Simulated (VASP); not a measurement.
# B17N15 (a cell with a defect) in VASP: further runs

The runs below take B17N15 (a cell with a defect) through single point, with PBE.

Program: VASP 6.6.1. These are calculated values, not measurements. Logs are shortened: lines on timing, memory, paths and dates and some standing lists are left out, and cuts for length are marked.

## (1) The cell of the first run

The cell holds a defect, 32 atoms: a = 6.277 Å, b = 6.277 Å, c = 6.277 Å, α = 109.47°, β = 109.47°, γ = 109.47°.

## (2) Single point, PBE, collinear spin

File INCAR:

```
PREC     = Accurate       # precision mode
ENCUT    = 520            # plane-wave cutoff, eV
EDIFF    = 1E-6           # SCF threshold, eV
ISMEAR   = 0              # smearing method
SIGMA    = 0.01           # smearing width, eV
LREAL    = Auto         
LASPH    = True           # aspherical terms in the spheres
NELM     = 200            # most SCF steps
ALGO     = Normal         # electronic algorithm
ISIF     = 2              # what is computed and relaxed
LWAVE    = False          # write WAVECAR
LCHARG   = False          # write CHGCAR
ISPIN    = 2              # spin polarisation
MAGMOM   = 0.01 0 0 0.01 0.01 0.03 0 0.01 0.03 0.12 0.01 0 0 0.01 0.12 0 0.34 0.04 0.02 0.03 0.01 0.05 0.04 0 0.04 0.04 0.03 0.02 0 0.03 0.04 0.03 # initial moments
LORBIT   = 11             # projections on sites
NUPDOWN  = 2.0            # fixed moment
GGA      = PE             # functional
NBANDS   = 89             # bands
GGA_COMPAT= False
```

File KPOINTS:

```
Automatic mesh
0
Gamma
  1 1 1
  0.25 0.25 0.25
```

File POSCAR:

```
B17N15
1.0
   -3.6241103800      3.6241103800     -3.6241103800
    3.6241103800      3.6241103800      3.6241103800
    3.6241103800     -3.6241103800     -3.6241103800
B N
17 15
Direct
   -0.0001409375     -0.0007352039      0.0004908423
   -0.0017927857      0.2458382597      0.7489169426
   -0.0020263805      0.4997105162      0.4987496146
    0.0026629005      0.7505773887      0.2519615081
    0.2494633643     -0.0026484512      0.7455361483
    0.2376621076      0.2555160679      0.4986959990
    0.2477813603      0.4959390158      0.2486080512
    0.2513983748      0.7477893768      0.0005160780
    0.5076929398     -0.0143805490      0.4988402458
    0.4985621439      0.2465290086      0.2296626158
    0.4981406671      0.4975411220     -0.0029894674
    0.4979336247      0.7460593486      0.7489121436
    0.7480182311     -0.0043003293      0.2486110037
    0.7496271983      0.2460389481     -0.0029766022
    0.7677229403      0.5155250520      0.7678424315
    0.7518291762      0.7458688782      0.4987656260
    0.4881848686      0.2360795536      0.4987379282
   -0.0058143238     -0.0044883671      0.2458443449
   -0.0013682484      0.2465254565     -0.0012541875
    0.0010059560      0.4981042345      0.7498203432
   -0.0004464883      0.7474422886      0.4987453896
    0.2471913187     -0.0049061481     -0.0045757854
    0.2471131175      0.2483917117      0.7515910135
    0.2433528250      0.5019188635      0.4987346101
    0.2476479099      0.7421541857      0.2458996442
    0.5005088919     -0.0050153080      0.7516379133
    0.4991541445      0.4978226785      0.2476923867
    0.4986315413      0.7465247481     -0.0012478393
    0.7540387080     -0.0087425455      0.4987666829
    0.7498935354      0.2470513858      0.2477345044
    0.7505169754      0.4983995487      0.0020714111
    0.7501814077      0.7488048254      0.7497724331
```

Potentials or basis: VASP PAW PBE potentials, release 64 (B, N).

Launch:

```
> cat potpaw_PBE.64/B/POTCAR potpaw_PBE.64/N/POTCAR > POTCAR
> mpirun -np 1 vasp_std > vasp.out
```

OUTCAR:

```text
PREC = Accurate
   ENCUT = 520
   EDIFF = 1E-6
   ISMEAR = 0
   LREAL = Auto
   LASPH = True
   NELM = 200
   ISIF = 2
   ISPIN = 2
   LORBIT = 11
   NUPDOWN = 2.0
   GGA = PE

 ion  position               nearest neighbor table
   1  1.000  0.999  0.000-  19 1.56  18 1.56  32 1.57  22 1.57
   2  0.998  0.246  0.749-  23 1.55  19 1.57  29 1.57  20 1.58
   3  0.998  0.500  0.499-  24 1.54  21 1.55  30 1.57  20 1.57
   4  0.003  0.751  0.252-  21 1.56  18 1.57  25 1.57  31 1.58
   5  0.249  0.997  0.746-  21 1.56  26 1.57  23 1.57  22 1.58
   6  0.238  0.256  0.499-  24 1.54  18 1.58  23 1.58  17 1.62
[... 24 lines left out ...]
  31  0.751  0.498  0.002-  15 1.55  14 1.57  11 1.57   4 1.58
  32  0.750  0.749  0.750-  15 1.54   1 1.57  16 1.57  12 1.58

  LATTYP: Found a body centered cubic cell.
 ALAT       =     7.2482207600

  Lattice vectors:

 A1 = (  -3.6241103800,   3.6241103800,  -3.6241103800)
 A2 = (   3.6241103800,   3.6241103800,   3.6241103800)
 A3 = (   3.6241103800,  -3.6241103800,  -3.6241103800)

Analysis of symmetry for initial positions (statically):
=====================================================================
 Subroutine PRICEL returns:
 Original cell was already a primitive cell.

 Routine SETGRP: Setting up the symmetry group for a
 body centered cubic supercell.

 Subroutine GETGRP returns: Found  1 space group operations
 (whereof  1 operations were pure point group operations)
 out of a pool of 48 trial point group operations.

The static configuration has the point symmetry C_1 .

Analysis of symmetry for dynamics (positions and initial velocities):
=====================================================================
 Subroutine PRICEL returns:
 Original cell was already a primitive cell.

 Routine SETGRP: Setting up the symmetry group for a
 body centered cubic supercell.

 Subroutine GETGRP returns: Found  1 space group operations
 (whereof  1 operations were pure point group operations)
 out of a pool of 48 trial point group operations.

The dynamic configuration has the point symmetry C_1 .

Analysis of structural, dynamic, and magnetic symmetry:
=====================================================================
 Subroutine PRICEL returns:
 Original cell was already a primitive cell.

 Routine SETGRP: Setting up the symmetry group for a
 body centered cubic supercell.

 Subroutine GETGRP returns: Found  1 space group operations
 (whereof  1 operations were pure point group operations)
 out of a pool of 48 trial point group operations.

The overall configuration has the point symmetry C_1 .

 Subroutine INISYM returns: Found  1 space group operations
 (whereof  1 operations are pure point group operations),
 and found     1 'primitive' translations

----------------------------------------------------------------------------------------

                                     Primitive cell

  volume of cell :     190.3988

  direct lattice vectors                    reciprocal lattice vectors
    -3.624110380  3.624110380 -3.624110380     0.000000000  0.137964893 -0.137964893
     3.624110380  3.624110380  3.624110380     0.137964893  0.137964893  0.000000000
     3.624110380 -3.624110380 -3.624110380     0.137964893  0.000000000 -0.137964893

  length of vectors
     6.277143310  6.277143310  6.277143310     0.195111823  0.195111823  0.195111823

  position of ions in fractional coordinates (direct lattice)
     0.999859063  0.999264796  0.000490842
     0.998207214  0.245838260  0.748916943
     0.997973620  0.499710516  0.498749615
     0.002662900  0.750577389  0.251961508
     0.249463364  0.997351549  0.745536148
     0.237662108  0.255516068  0.498695999
[... 24 lines left out ...]
     0.750516975  0.498399549  0.002071411
     0.750181408  0.748804825  0.749772433

  ion indices of the primitive-cell ions
   primitive index   ion index
                 1           1
                 2           2
                 3           3
                 4           4
                 5           5
                 6           6
[... 24 lines left out ...]
                31          31
                32          32

----------------------------------------------------------------------------------------

 KPOINTS: Automatic mesh

Automatic generation of k-mesh.
 Grid dimensions read from file:
 generate k-points for:    1    1    1

 Generating k-lattice:

  Cartesian coordinates                     Fractional coordinates (reciprocal lattice)
     0.000000000  0.137964893 -0.137964893     1.000000000  0.000000000  0.000000000
     0.137964893  0.137964893  0.000000000     0.000000000  1.000000000  0.000000000
     0.137964893  0.000000000 -0.137964893     0.000000000  0.000000000  1.000000000

  Length of vectors
     0.195111823  0.195111823  0.195111823

  Shift w.r.t. Gamma in fractional coordinates (k-lattice)
     0.250000000  0.250000000  0.250000000

 Subroutine IBZKPT returns following result:
 ===========================================

 Found      1 irreducible k-points:

 Following reciprocal coordinates:
            Coordinates               Weight
  0.250000  0.250000  0.250000      2.000000
   k-points           NKPTS =      1   k-points in BZ     NKDIM =      1   number of bands    NBANDS=     89
   number of dos      NEDOS =    301   number of ions     NIONS =     32
   total plane-waves  NPLWV = 110592
   dimension x,y,z NGX =    48 NGY =   48 NGZ =   48
   dimension x,y,z NGXF=    96 NGYF=   96 NGZF=   96
   ions per type =              17  15
   NGX,Y,Z   is equivalent  to a cutoff of  12.71, 12.71, 12.71 a.u.
   NGXF,Y,Z  is equivalent  to a cutoff of  25.42, 25.42, 25.42 a.u.
 SYSTEM =  unknown system
   PREC   = accura    normal or accurate (medium, high low for compatibility)
   ISTART =      0    job   : 0-new  1-cont  2-samecut
   ICHARG =      2    charge: 1-file 2-atom 10-const
   ISPIN  =      2    spin polarized calculation?
   LNONCOLLINEAR =      F non collinear calculations
   LSORBIT =      F    spin-orbit coupling
   LASPH  =      T    aspherical Exc in radial PAW
   ENCUT  =  520.0 eV  38.22 Ry    6.18 a.u.  11.67 11.67 11.67*2*pi/ulx,y,z
   NELM   =    200;   NELMIN=  2; NELMDL= -5     # of ELM steps
   EDIFF  = 0.1E-05   stopping-criterion for ELM
   LREAL  =      T    real-space projection
   EDIFFG = 0.1E-04   stopping-criterion for IOM
   NSW    =      0    number of steps for IOM
   IBRION =     -1    ionic relax: 0-MD 1-quasi-New 2-CG
   NFREE  =      0    steps in history (QN), initial steepest desc. (CG)
   ISIF   =      2    stress and relaxation
   ISYM   =      2    0-nonsym 1-usesym 2-fastsym
   POTIM  = 0.5000    time-step for ionic-motion
   TEBEG  =    0.0;   TEEND  =   0.0 temperature during run
   PSTRESS=    0.0 pullay stress
   NELECT =     126.0000    total number of electrons
   NUPDOWN=       2.0000    fix difference up-down
   EMIN   =  10.00;   EMAX   =-10.00  energy-range for DOS
   EFERMI =   0.00;   METHOD = LEGACY
   ISMEAR =     0;   SIGMA  =   0.01  broadening in eV -4-tet -1-fermi 0-gaus
   EFERMI_NEDOS =   21; number of points for ismear=-14 and -15
   IALGO  =     38    algorithm
   IMIX   =      4    mixing-type and parameters
     AMIX     =   0.40;   BMIX     =  1.00
     AMIX_MAG =   1.60;   BMIX_MAG =  1.00
  volume/ion in A,a.u.               =       5.95        40.15
  Fermi-wavevector in a.u.,A,eV,Ry     =   1.426626  2.695933 27.691434  2.035263
  Thomas-Fermi vector in A             =   2.546883
   LORBIT       =     11    0 simple, 1 ext, 2 COOP (PROOUT), +10 PAW based schemes
   GGA     = PE    functional components
   LHFCALC =     F    Hartree Fock is set to
   AEXX    =    0.0000 exact exchange contribution
   IVDW    =     0    specifies the selected vdW correction
   LEPSILON=     F    determine dielectric tensor
   LRPA    =     F    only Hartree local field effects (RPA)
 spin polarized calculation
 Gauss-broadening in eV      SIGMA  =   0.01
  energy-cutoff  :      520.00
  volume of cell :      190.40
 maximum number of plane-waves:      5072
 NGX is ok and might be reduce to    48

 number of electron     126.0000010 magnetization       1.9999969

 Free energy of the ion-electron system (eV)
  ---------------------------------------------------
  ext. energy  EPLUGINS =         0.00000000
  ---------------------------------------------------
  free energy    TOTEN  =      -269.11408484 eV

  energy without entropy =     -269.11408484  energy(sigma->0) =     -269.11408484

 E-fermi :   8.2753     XC(G=0): -12.7640

 val. band max:        8.1577890524   @ k =   0.2500   0.2500   0.2500
 cond. band min:       8.9594514927   @ k =   0.2500   0.2500   0.2500
 fundamental gap:      0.8016624403
 Fermi energy:         8.0420049575

 spin component 1

 k-point     1 :       0.2500    0.2500    0.2500
  band No.  band energies     occupation
      1     -11.6257      1.00000
      2     -11.6064      1.00000
      3     -11.5668      1.00000
      4     -10.9696      1.00000
      5      -8.5195      1.00000
      6      -8.4972      1.00000
[... 67 lines left out ...]
     74      15.0537      0.00000
     75      15.1552      0.00000
 Fermi energy:         8.2752922426

 spin component 2

 k-point     1 :       0.2500    0.2500    0.2500
  band No.  band energies     occupation
      1     -11.5658      1.00000
      2     -11.5585      1.00000
      3     -11.5292      1.00000
      4     -10.8880      1.00000
      5      -8.4535      1.00000
      6      -8.4518      1.00000
[... 67 lines left out ...]
     74      15.1724      0.00000
     75      15.3511      0.00000
 [bands above 75 left out]

------------------------ aborting loop because EDIFF is reached ----------------------------------------

  FORCE on cell =-STRESS in cart. coord.  units (eV):
  Direction    XX          YY          ZZ          XY          YZ          ZX
  --------------------------------------------------------------------------------------
  -------------------------------------------------------------------------------------
  Total       12.5049022      8.2517417     12.5587622     -0.0083670     -0.0020936      3.6839744
  in kB      105.2268676     69.4371629    105.6800913     -0.0704068     -0.0176171     31.0000891
  external PRESSURE =      93.4480406 kB  Pullay stress =       0.0000000 kB

 VOLUME and BASIS-vectors are now :
 -----------------------------------------------------------------------------
  energy-cutoff  :      520.00
  volume of cell :      190.40
      direct lattice vectors                 reciprocal lattice vectors
    -3.624110380  3.624110380 -3.624110380     0.000000000  0.137964893 -0.137964893
     3.624110380  3.624110380  3.624110380     0.137964893  0.137964893  0.000000000
     3.624110380 -3.624110380 -3.624110380     0.137964893  0.000000000 -0.137964893

 POSITION                                       TOTAL-FORCE (eV/Angst)
 -----------------------------------------------------------------------------------
     -0.00037      7.24327     -0.00393        -0.005437      0.003372     -0.002618
     -0.01251      1.79440     -5.44083        -0.000219      0.002827      0.004004
      0.00176      3.62025     -3.61328         0.003261     -0.011124      0.001148
      3.62366      1.81669      1.79739        -0.002268      0.001835     -0.000408
      5.41233      1.81669      0.00852         0.001451      0.001607     -0.000625
      1.87203     -0.02000     -1.74262        -0.007751     -0.004110     -0.004943
[... 24 lines left out ...]
     -0.90619      4.51870     -0.92121         0.001524     -0.002889     -0.001601
      2.71227      2.71523     -2.72225         0.001121      0.001636      0.006094
 -----------------------------------------------------------------------------------
    total drift:                                0.008751      0.006311      0.003099

  FREE ENERGIE OF THE ION-ELECTRON SYSTEM (eV)
  ---------------------------------------------------
  free  energy   TOTEN  =      -269.1140848392 eV

  energy  without entropy=     -269.1140848392  energy(sigma->0) =     -269.11408484

 total charge

# of ion       s       p       d       tot
------------------------------------------
    1        0.674   1.360   0.000   2.035
    2        0.673   1.362   0.000   2.035
    3        0.677   1.381   0.000   2.058
    4        0.671   1.350   0.000   2.021
    5        0.671   1.350   0.000   2.021
    6        0.695   1.427   0.000   2.121
[... 24 lines left out ...]
   31        1.213   2.752   0.000   3.965
   32        1.212   2.758   0.000   3.970
--------------------------------------------------
tot         29.835  64.845   0.000  94.679

 magnetization (x)

# of ion       s       p       d       tot
------------------------------------------
    1        0.001   0.011   0.000   0.012
    2        0.000   0.006   0.000   0.007
    3        0.000   0.001   0.000   0.002
    4        0.001   0.012   0.000   0.013
    5        0.001   0.012   0.000   0.013
    6        0.005   0.047   0.000   0.051
[... 24 lines left out ...]
   31        0.002   0.045   0.000   0.047
   32        0.001   0.032   0.000   0.033
--------------------------------------------------
tot          0.102   1.472   0.000   1.574
```

Run time: 2 min. Hardware: 1 thread of Intel Xeon (Emerald Rapids), shared host; peak memory 0.39 GiB.

Results:

```
Free energy                                           : -269.1141 eV
Pressure                                              : 9.3 GPa
Largest force                                         : 0.013 eV/Å
Net moment                                            : 2.00 μB per cell
Site moments                                          : B +0.01, +0.00, +0.05, +0.19, +0.53 (each value once); N +0.04, +0.02, +0.03, +0.01, +0.05, +0.00 (each value once) μB
Valence electrons inside the program's atomic spheres : B 2.04, 2.06, 2.02, 2.12, 2.24 (each value once); N 3.97, 3.98, 3.99, 3.96, 4.00 (each value once)
```

Forces on the atoms (eV/Å):
```
B   -0.005  0.003 -0.003
B    0.000  0.003  0.004
B    0.003 -0.011  0.001
B   -0.002  0.002  0.000
B    0.001  0.002 -0.001
B   -0.008 -0.004 -0.005
B   -0.004  0.004 -0.002
B    0.003  0.002  0.003
B    0.004 -0.003  0.008
B    0.005 -0.009 -0.008
B   -0.006  0.001 -0.001
B   -0.004  0.003 -0.001
B   -0.001  0.001  0.001
B    0.002  0.001  0.003
B   -0.004 -0.006  0.011
B   -0.003 -0.010 -0.001
B    0.001  0.004 -0.001
N    0.001  0.001 -0.009
N    0.002 -0.001 -0.001
N   -0.007  0.000  0.002
N    0.002  0.003  0.000
N    0.000 -0.005  0.001
N   -0.004 -0.001 -0.004
N   -0.001  0.006 -0.002
N    0.007  0.001  0.002
N    0.002  0.000  0.005
N    0.009  0.000  0.001
N    0.001  0.001 -0.001
N    0.002  0.008  0.000
N   -0.001  0.004 -0.006
N    0.002 -0.003 -0.002
N    0.001  0.002  0.006
```

Stress tensor (GPa, compression positive):
```
10.52 -0.01  3.10
-0.01  6.94  0.00
 3.10  0.00 10.57
```

Caveat: the k points lie up to 1.23 Å⁻¹ apart, too coarse for converged energies, forces and pressures; the total moment is fixed, so each spin has its own Fermi level and the state may be an excited one.

(Continued in part 2 of 2.)
